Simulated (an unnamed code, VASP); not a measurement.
## One calculation of Ge, two programs

```
CELL_PARAMETERS angstrom
5.93000 0.00000 0.00000
0.00000 5.93000 0.00000
0.00000 0.00000 6.84040
ATOMIC_POSITIONS crystal
Ge 0.09171 0.09171 0.00000
Ge 0.40829 0.59171 0.75000
Ge 0.90829 0.90829 0.50000
Ge 0.59171 0.40829 0.25000
Ge 0.17500 0.36895 0.26465
Ge 0.13105 0.67500 0.01465
Ge 0.82500 0.63105 0.76465
Ge 0.86895 0.32500 0.51465
Ge 0.67500 0.13105 0.98535
Ge 0.63105 0.82500 0.23535
Ge 0.32500 0.86895 0.48535
Ge 0.36895 0.17500 0.73535
```

Change from the starting cell: z stretched by -2 %, ions relaxed.

Alike in both runs: functional PBE; k mesh 8 × 8 × 7; occupations fermi-dirac, width 0.02 eV; no spin polarisation.

The unnamed code relaxed the structure, and its values are those at the end. VASP's run is a single point on that final structure, the one shown.

|  | VASP | unnamed code |
| --- | --- | --- |
| version | VASP 6.6.1 | unnamed code |
| potentials or method | VASP PAW PBE potentials, release 64 (Ge_d) | plane-wave PAW, scalar-relativistic |
| plane-wave cutoff (eV) | 500 | 420 |
| valence electrons in the cell | 168 | 168 |

```tsv
	VASP	unnamed code	unnamed code less VASP
pressure (GPa)	4.1	4.1	+0.08
```

The unnamed code's warnings: stress scf threshold loose.

How long it took:

- unnamed code: 55 s of wall time on 4 threads of an Intel Xeon 6975P-C (Granite Rapids), started by `dft run input.yaml --threads 4 --pin off --max-ram 8192MiB --backend cpu --events-out ev --progress --plain --runs-dir out`.

Each time is that of a single run on a shared host, so it is rough. The unnamed code's time covers its whole relaxation, of 3 steps. The unnamed code was a development build.
